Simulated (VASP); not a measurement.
# CdTe (P4_2/mnm) in VASP: notebook

CdTe is run at these levels: PBE; tasks: single point.

All numbers are computed with VASP 6.6.1; they aren't measurements. Logs are shortened: lines on timing, memory, paths and dates and some standing lists are left out, and cuts for length are marked.

## 1. The cell of the first run

It takes space group P4_2/mnm (No. 136, tetragonal). The conventional cell has a = 8.075 Å, b = 8.075 Å, c = 4.693 Å, α = 90.00°, β = 90.00°, γ = 90.00°. Cd (site symmetry m2m) has 4 Te at 2.85 to 2.90 Å within 3.7 Å. Within 3.7 Å of Te (site symmetry m2m) lie 4 Cd at 2.85 to 2.90 Å.

## 2. Single point, PBE

Contents of INCAR:

```
SYSTEM = CdTe
  ALGO = Normal
  EDIFF = 1E-6
  ENCUT = 500
  GGA = PE
  GGA_COMPAT = .False.
  ISIF = 2
  ISMEAR = 0
  LASPH = .True.
  LCHARG = .True.
  LELF = .True.
  LREAL = .False.
  LVHAR = .True.
  LWAVE = .False.
  NBANDS = 46
  NELM = 120
  PREC = Accurate
  SIGMA = 0.1
```

Contents of KPOINTS:

```
k-points
0
Gamma
  4 2 2
  0 0 0
```

Contents of POSCAR:

```
CdTe
1.0
    0.0000000000      0.0000000000      4.6932331000
    8.0747391000      0.0000000000      0.0000000000
    0.0000000000      8.0747391000      0.0000000000
Cd Te
4 4
Direct
    0.0000000000      0.6757380000      0.6757380000
    0.5000000000      0.1757380000      0.8242620000
    0.5000000000      0.8242620000      0.1757380000
    0.0000000000      0.3242620000      0.3242620000
    0.5000000000      0.8166230000      0.8166230000
    0.5000000000      0.1833770000      0.1833770000
    0.0000000000      0.6833770000      0.3166230000
    0.0000000000      0.3166230000      0.6833770000
```

Potentials or basis: VASP PAW PBE potentials, release 64 (Cd, Te).

Launch:

```
$ cat potpaw_PBE.64/Cd/POTCAR potpaw_PBE.64/Te/POTCAR > POTCAR
$ mpirun -np 1 vasp_std > vasp.out
```

OUTCAR:

```text
SYSTEM = CdTe
   EDIFF = 1E-6
   ENCUT = 500
   GGA = PE
   ISIF = 2
   ISMEAR = 0
   LASPH = .True.
   LREAL = .False.
   NELM = 120
   PREC = Accurate

 ion  position               nearest neighbor table
   1  0.000  0.676  0.676-   5 2.85   5 2.85   8 2.90   7 2.90
   2  0.500  0.176  0.824-   8 2.85   8 2.85   5 2.90   6 2.90
   3  0.500  0.824  0.176-   7 2.85   7 2.85   5 2.90   6 2.90
   4  0.000  0.324  0.324-   6 2.85   6 2.85   8 2.90   7 2.90
   5  0.500  0.817  0.817-   1 2.85   1 2.85   3 2.90   2 2.90
   6  0.500  0.183  0.183-   4 2.85   4 2.85   2 2.90   3 2.90
   7  0.000  0.683  0.317-   3 2.85   3 2.85   4 2.90   1 2.90
   8  0.000  0.317  0.683-   2 2.85   2 2.85   4 2.90   1 2.90

  LATTYP: Found a simple tetragonal cell.
 ALAT       =     8.0747391000
 C/A-ratio  =     0.5812241166

  Lattice vectors:

 A1 = (   8.0747391000,   0.0000000000,   0.0000000000)
 A2 = (   0.0000000000,   8.0747391000,   0.0000000000)
 A3 = (   0.0000000000,   0.0000000000,   4.6932331000)

Analysis of symmetry for initial positions (statically):
=====================================================================
 Subroutine PRICEL returns:
 Original cell was already a primitive cell.

 Routine SETGRP: Setting up the symmetry group for a
 simple tetragonal supercell.

 Subroutine GETGRP returns: Found 16 space group operations
 (whereof  8 operations were pure point group operations)
 out of a pool of 16 trial point group operations.

The static configuration has the point symmetry D_2h.
 The point group associated with its full space group is D_4h.

Analysis of symmetry for dynamics (positions and initial velocities):
=====================================================================
 Subroutine PRICEL returns:
 Original cell was already a primitive cell.

 Routine SETGRP: Setting up the symmetry group for a
 simple tetragonal supercell.

 Subroutine GETGRP returns: Found 16 space group operations
 (whereof  8 operations were pure point group operations)
 out of a pool of 16 trial point group operations.

The dynamic configuration has the point symmetry D_2h.
 The point group associated with its full space group is D_4h.

 Subroutine INISYM returns: Found 16 space group operations
 (whereof  8 operations are pure point group operations),
 and found     1 'primitive' translations

----------------------------------------------------------------------------------------

                                     Primitive cell

  volume of cell :     306.0054

  direct lattice vectors                    reciprocal lattice vectors
     0.000000000  0.000000000  4.693233100     0.000000000  0.000000000  0.213072732
     8.074739100  0.000000000  0.000000000     0.123843011  0.000000000  0.000000000
     0.000000000  8.074739100  0.000000000     0.000000000  0.123843011  0.000000000

  length of vectors
     4.693233100  8.074739100  8.074739100     0.213072732  0.123843011  0.123843011

  position of ions in fractional coordinates (direct lattice)
     0.000000000  0.675738000  0.675738000
     0.500000000  0.175738000  0.824262000
     0.500000000  0.824262000  0.175738000
     0.000000000  0.324262000  0.324262000
     0.500000000  0.816623000  0.816623000
     0.500000000  0.183377000  0.183377000
     0.000000000  0.683377000  0.316623000
     0.000000000  0.316623000  0.683377000

  ion indices of the primitive-cell ions
   primitive index   ion index
                 1           1
                 2           2
                 3           3
                 4           4
                 5           5
                 6           6
                 7           7
                 8           8

----------------------------------------------------------------------------------------

 KPOINTS: k-points

Automatic generation of k-mesh.
 Grid dimensions read from file:
 generate k-points for:    4    2    2

 Generating k-lattice:

  Cartesian coordinates                     Fractional coordinates (reciprocal lattice)
     0.000000000  0.000000000  0.053268183     0.250000000  0.000000000  0.000000000
     0.061921505  0.000000000  0.000000000     0.000000000  0.500000000  0.000000000
     0.000000000  0.061921505  0.000000000     0.000000000  0.000000000  0.500000000

  Length of vectors
     0.053268183  0.061921505  0.061921505

  Shift w.r.t. Gamma in fractional coordinates (k-lattice)
     0.000000000  0.000000000  0.000000000

 Subroutine IBZKPT returns following result:
 ===========================================

 Found      9 irreducible k-points:

 Following reciprocal coordinates:
            Coordinates               Weight
  0.000000  0.000000  0.000000      1.000000
  0.250000  0.000000  0.000000      2.000000
  0.500000  0.000000  0.000000      1.000000
  0.000000  0.500000  0.000000      2.000000
  0.250000  0.500000  0.000000      4.000000
  0.500000  0.500000  0.000000      2.000000
  0.000000  0.500000  0.500000      1.000000
[... 73 lines left out ...]
 fundamental gap:      0.6982060480
 Fermi energy:         1.7297009418

 k-point     1 :       0.0000    0.0000    0.0000
  band No.  band energies     occupation
      1      -9.3661      2.00000
      2      -9.0209      2.00000
      3      -9.0209      2.00000
      4      -8.9589      2.00000
      5      -6.7031      2.00000
      6      -6.6791      2.00000
[... 38 lines left out ...]
     45       6.4843      0.00000
     46       7.1938      0.00000

 k-point     2 :       0.2500    0.0000    0.0000
  band No.  band energies     occupation
      1      -9.2478      2.00000
      2      -8.9678      2.00000
      3      -8.9678      2.00000
      4      -8.9645      2.00000
      5      -6.6653      2.00000
      6      -6.6192      2.00000
[... 38 lines left out ...]
     45       7.0317      0.00000
     46       7.2760      0.00000

 k-point     3 :       0.5000    0.0000    0.0000
  band No.  band energies     occupation
      1      -9.0486      2.00000
      2      -9.0486      2.00000
      3      -8.9153      2.00000
      4      -8.9153      2.00000
      5      -6.5958      2.00000
      6      -6.5958      2.00000
[... 38 lines left out ...]
     45       6.8806      0.00000
     46       6.8806      0.00000

 k-point     4 :       0.0000    0.5000    0.0000
  band No.  band energies     occupation
      1      -9.2127      2.00000
      2      -9.2127      2.00000
      3      -8.9674      2.00000
      4      -8.9674      2.00000
      5      -6.6667      2.00000
      6      -6.6667      2.00000
[... 38 lines left out ...]
     45       6.4286      0.00000
     46       6.4286      0.00000

 k-point     5 :       0.2500    0.5000    0.0000
  band No.  band energies     occupation
      1      -9.1306      2.00000
      2      -9.1306      2.00000
      3      -8.9384      2.00000
      4      -8.9384      2.00000
      5      -6.6484      2.00000
      6      -6.6484      2.00000
[... 38 lines left out ...]
     45       6.6079      0.00000
     46       6.6079      0.00000

 k-point     6 :       0.5000    0.5000    0.0000
  band No.  band energies     occupation
      1      -9.0412      2.00000
      2      -9.0412      2.00000
      3      -8.9170      2.00000
      4      -8.9170      2.00000
      5      -6.6143      2.00000
      6      -6.6143      2.00000
[... 38 lines left out ...]
     45       6.7552      0.00000
     46       6.7552      0.00000

 k-point     7 :       0.0000    0.5000    0.5000
  band No.  band energies     occupation
      1      -9.1516      2.00000
      2      -9.1516      2.00000
      3      -9.0241      2.00000
      4      -9.0241      2.00000
      5      -6.6453      2.00000
      6      -6.6453      2.00000
[... 38 lines left out ...]
     45       6.8463      0.00000
     46       6.8463      0.00000

 k-point     8 :       0.2500    0.5000    0.5000
  band No.  band energies     occupation
      1      -9.0928      2.00000
      2      -9.0928      2.00000
      3      -8.9705      2.00000
      4      -8.9705      2.00000
      5      -6.6152      2.00000
      6      -6.6152      2.00000
[... 38 lines left out ...]
     45       6.6296      0.00000
     46       6.6296      0.00000

 k-point     9 :       0.5000    0.5000    0.5000
  band No.  band energies     occupation
      1      -9.0346      2.00000
      2      -9.0346      2.00000
      3      -8.9177      2.00000
      4      -8.9177      2.00000
      5      -6.5903      2.00000
      6      -6.5903      2.00000
[... 38 lines left out ...]
     45       7.7705      0.00000
     46       7.7705      0.00000

------------------------ aborting loop because EDIFF is reached ----------------------------------------

  FORCE on cell =-STRESS in cart. coord.  units (eV):
  Direction    XX          YY          ZZ          XY          YZ          ZX
  --------------------------------------------------------------------------------------
  -------------------------------------------------------------------------------------
  Total        0.0272158      0.0272158      0.2993774     -0.0000000      0.0000000      0.0000000
  in kB        0.1424961      0.1424961      1.5674745     -0.0000000      0.0000000      0.0000000
  external PRESSURE =       0.6174889 kB  Pullay stress =       0.0000000 kB

 VOLUME and BASIS-vectors are now :
 -----------------------------------------------------------------------------
  energy-cutoff  :      500.00
  volume of cell :      306.01
      direct lattice vectors                 reciprocal lattice vectors
     0.000000000  0.000000000  4.693233100     0.000000000  0.000000000  0.213072732
     8.074739100  0.000000000  0.000000000     0.123843011  0.000000000  0.000000000
     0.000000000  8.074739100  0.000000000     0.000000000  0.123843011  0.000000000

 POSITION                                       TOTAL-FORCE (eV/Angst)
 -----------------------------------------------------------------------------------
      5.45641      5.45641      0.00000        -0.003477     -0.003477      0.000000
      1.41904      6.65570      2.34662        -0.003477      0.003477      0.000000
      6.65570      1.41904      2.34662         0.003477     -0.003477      0.000000
      2.61833      2.61833      0.00000         0.003477      0.003477      0.000000
      6.59402      6.59402      2.34662         0.003154      0.003154      0.000000
      1.48072      1.48072      2.34662        -0.003154     -0.003154      0.000000
      5.51809      2.55665      0.00000        -0.003154      0.003154     -0.000000
      2.55665      5.51809      0.00000         0.003154     -0.003154      0.000000
 -----------------------------------------------------------------------------------
    total drift:                                0.000000      0.000000      0.000000

  FREE ENERGIE OF THE ION-ELECTRON SYSTEM (eV)
  ---------------------------------------------------
  free  energy   TOTEN  =       -18.8948845823 eV

  energy  without entropy=      -18.8948845282  energy(sigma->0) =      -18.89488456
```

Run time: 1.7 min. Hardware: 1 thread of Oxide Virtual Turin-like, shared host; peak memory 0.35 GiB.

What came out:

* Free energy: -18.8949 eV
* Pressure: 0.1 GPa
* Largest force: 0.005 eV/Å
* Band gap on the k mesh: 0.70 eV

Forces in eV/Å, atoms in the order of the input:
```
Cd  -0.003 -0.003  0.000
Cd  -0.003  0.003  0.000
Cd   0.003 -0.003  0.000
Cd   0.003  0.003  0.000
Te   0.003  0.003  0.000
Te  -0.003 -0.003  0.000
Te  -0.003  0.003  0.000
Te   0.003 -0.003  0.000
```

Stress tensor (GPa, compression positive):
```
0.01 0.00 0.00
0.00 0.01 0.00
0.00 0.00 0.16
```

Levels at points of the mesh, in eV from the valence-band top:
```
           k point  band 32  band 33  band 34  band 35  band 36  band 37  band 38  band 39  band 40  band 41
(0.00, 0.00, 0.00)    -0.66    -0.17    -0.02     0.00     0.00     0.70     2.08     2.08     2.31     4.24
(0.50, 0.00, 0.00)    -1.32    -1.19    -1.19    -1.18    -1.18     3.28     3.28     3.50     3.50     4.36
(0.00, 0.50, 0.00)    -1.18    -0.47    -0.47    -0.35    -0.35     2.05     2.05     2.58     2.58     4.15
(0.50, 0.50, 0.00)    -1.54    -1.11    -1.11    -0.69    -0.69     2.64     2.64     2.97     2.97     4.23
(0.00, 0.50, 0.50)    -0.92    -0.73    -0.73    -0.69    -0.69     2.35     2.35     2.86     2.86     3.76
(0.50, 0.50, 0.50)    -1.02    -0.98    -0.98    -0.93    -0.93     1.91     1.91     2.92     2.92     3.30
```

Caveat: semilocal functionals underestimate gaps, and a narrow one can read as zero; spin-orbit coupling is left out, which moves the levels of the heavy elements.

## 3. Single point, PBE

Contents of INCAR:

```
PREC     = Accurate       # precision mode
ENCUT    = 500            # plane-wave cutoff, eV
EDIFF    = 1E-6           # SCF threshold, eV
ISMEAR   = 0              # smearing method
SIGMA    = 0.01           # smearing width, eV
LREAL    = False          # projectors in reciprocal space
LASPH    = True           # aspherical terms in the spheres
NELM     = 120            # most SCF steps
ALGO     = Normal         # electronic algorithm
ISIF     = 2              # what is computed and relaxed
LWAVE    = False          # write WAVECAR
LCHARG   = False          # write CHGCAR
GGA      = PE             # functional
NBANDS   = 46             # bands
GGA_COMPAT= False
```

Contents of KPOINTS:

```
regular mesh
0
Gamma
  4 4 6
```

Contents of POSCAR:

```
CdTe
1.0
    8.0723239966      0.0000000000      0.0000000000
    0.0000000000      8.0723239966      0.0000000000
    0.0000000000      0.0000000000      4.6920017591
Cd Te
4 4
Direct
    0.6756374747      0.6756374747      0.0000000000
    0.1756374747      0.8243625253      0.5000000000
    0.8243625253      0.1756374747      0.5000000000
    0.3243625253      0.3243625253      0.0000000000
    0.8164622590      0.8164622590      0.5000000000
    0.1835377410      0.1835377410      0.5000000000
    0.6835377410      0.3164622590      0.0000000000
    0.3164622590      0.6835377410      0.0000000000
```

Potentials or basis: VASP PAW PBE potentials, release 64 (Cd, Te).

Launch:

```
$ cat potpaw_PBE.64/Cd/POTCAR potpaw_PBE.64/Te/POTCAR > POTCAR
$ mpirun -np 1 vasp_std > vasp.out
```

It took 5.4 min on 1 thread of Oxide Virtual Turin-like, shared host; peak memory 0.45 GiB.

Results (log left out):

```yaml
Free_energy: -18.9523 eV
Pressure: 0.1 GPa
Band_gap_on_the_k_mesh: 0.70 eV
```

Forces in eV/Å, atoms in the order of the input:
```
Cd   0.002  0.002  0.000
Cd   0.002 -0.002  0.000
Cd  -0.002  0.002  0.000
Cd  -0.002 -0.002  0.000
Te  -0.002 -0.002  0.000
Te   0.002  0.002  0.000
Te   0.002 -0.002  0.000
Te  -0.002  0.002  0.000
```

Levels at points of the mesh, in eV from the valence-band top:
| k point | band 32 | band 33 | band 34 | band 35 | band 36 | band 37 | band 38 | band 39 | band 40 | band 41 |
| --- | --- | --- | --- | --- | --- | --- | --- | --- | --- | --- |
| (0.00, 0.00, 0.00) | -0.67 | -0.17 | -0.02 | 0.00 | 0.00 | 0.70 | 2.08 | 2.08 | 2.32 | 4.24 |
| (0.50, 0.00, 0.00) | -1.18 | -0.47 | -0.47 | -0.35 | -0.35 | 2.06 | 2.06 | 2.58 | 2.58 | 4.16 |
| (0.50, 0.50, 0.00) | -0.92 | -0.73 | -0.73 | -0.69 | -0.69 | 2.36 | 2.36 | 2.87 | 2.87 | 3.77 |
| (0.00, 0.00, 0.50) | -1.32 | -1.19 | -1.19 | -1.18 | -1.18 | 3.29 | 3.29 | 3.51 | 3.51 | 4.36 |
| (0.50, 0.00, 0.50) | -1.54 | -1.11 | -1.11 | -0.70 | -0.70 | 2.64 | 2.64 | 2.97 | 2.97 | 4.24 |
| (0.50, 0.50, 0.50) | -1.02 | -0.98 | -0.98 | -0.93 | -0.93 | 1.92 | 1.92 | 2.92 | 2.92 | 3.30 |

Caveat: semilocal functionals underestimate gaps, and a narrow one can read as zero; spin-orbit coupling is left out, which moves the levels of the heavy elements.

## 4. Single point, PBE

Contents of INCAR:

```
  PREC = Accurate
  ENCUT = 500
  EDIFF = 1E-6
  ISMEAR = 0
  SIGMA = 0.02
  LREAL = False
  LASPH = True
  NELM = 120
  ALGO = Normal
  ISIF = 2
  LWAVE = False
  LCHARG = True
  GGA = PE
  LELF = True
  LVHAR = True
  NBANDS = 46
  GGA_COMPAT = False
```

KPOINTS is that of step 3.

Contents of POSCAR:

```
CdTe
1.0
    8.0747391000      0.0000000000      0.0000000000
    0.0000000000      8.0747391000      0.0000000000
    0.0000000000      0.0000000000      4.6932331000
Cd Te
4 4
Direct
    0.6757380000      0.6757380000      0.0000000000
    0.1757380000      0.8242620000      0.5000000000
    0.8242620000      0.1757380000      0.5000000000
    0.3242620000      0.3242620000      0.0000000000
    0.8166230000      0.8166230000      0.5000000000
    0.1833770000      0.1833770000      0.5000000000
    0.6833770000      0.3166230000      0.0000000000
    0.3166230000      0.6833770000      0.0000000000
```

Launch:

```
$ cat potpaw_PBE.64/Cd/POTCAR potpaw_PBE.64/Te/POTCAR > POTCAR
$ mpirun -np 1 vasp_std > vasp.out
```

It took 5.8 min on 1 thread of Oxide Virtual Turin-like, shared host; peak memory 0.45 GiB.

It converged, with:

```yaml
Free_energy: -18.9524 eV
Pressure: 0.1 GPa
Largest_force: 0.009 eV/Å
Band_gap_on_the_k_mesh: 0.70 eV
```

Forces on the atoms (eV/Å):
```
Cd   0.003  0.003  0.000
Cd   0.003 -0.003  0.000
Cd  -0.003  0.003  0.000
Cd  -0.003 -0.003  0.000
Te  -0.006 -0.006  0.000
Te   0.006  0.006  0.000
Te   0.006 -0.006  0.000
Te  -0.006  0.006  0.000
```

Levels at points of the mesh, in eV from the valence-band top:
| k point | band 33 | band 34 | band 35 | band 36 | band 37 | band 38 | band 39 | band 40 |
| --- | --- | --- | --- | --- | --- | --- | --- | --- |
| (0.00, 0.00, 0.00) | -0.17 | -0.02 | 0.00 | 0.00 | 0.70 | 2.08 | 2.08 | 2.32 |
| (0.50, 0.00, 0.00) | -0.47 | -0.47 | -0.35 | -0.35 | 2.06 | 2.06 | 2.58 | 2.58 |
| (0.50, 0.50, 0.00) | -0.73 | -0.73 | -0.69 | -0.69 | 2.35 | 2.35 | 2.87 | 2.87 |
| (0.00, 0.00, 0.50) | -1.19 | -1.19 | -1.18 | -1.18 | 3.28 | 3.28 | 3.51 | 3.51 |
| (0.50, 0.00, 0.50) | -1.11 | -1.11 | -0.69 | -0.69 | 2.64 | 2.64 | 2.97 | 2.97 |
| (0.50, 0.50, 0.50) | -0.98 | -0.98 | -0.93 | -0.93 | 1.92 | 1.92 | 2.92 | 2.92 |

Caveat: semilocal functionals underestimate gaps, and a narrow one can read as zero; spin-orbit coupling is left out, which moves the levels of the heavy elements.

## 5. Overview

```tsv
cell	k mesh	smearing	gap on the mesh (eV)	pressure (GPa)
a = 4.693, b = 8.075, c = 8.075 Å, 8 atoms, atomic positions A	4 × 2 × 2	gaussian 0.1 eV	0.70	0.1
a = 8.072, b = 8.072, c = 4.692 Å, 8 atoms, atomic positions B	4 × 4 × 6	gaussian 0.01 eV	0.70	0.1
a = 8.075, b = 8.075, c = 4.693 Å, 8 atoms, atomic positions A	4 × 4 × 6	gaussian 0.02 eV	0.70	0.1
```

Alike in all rows: task single point; level PBE; potentials or basis VASP PAW PBE potentials, release 64 (Cd, Te); no spin polarisation; cutoff (eV) 500.

Caveats: semilocal functionals underestimate gaps, and a narrow one can read as zero; spin-orbit coupling is left out, which moves the levels of the heavy elements.

Total energies depend on the potentials used, so only differences within one code and one set of settings carry meaning.
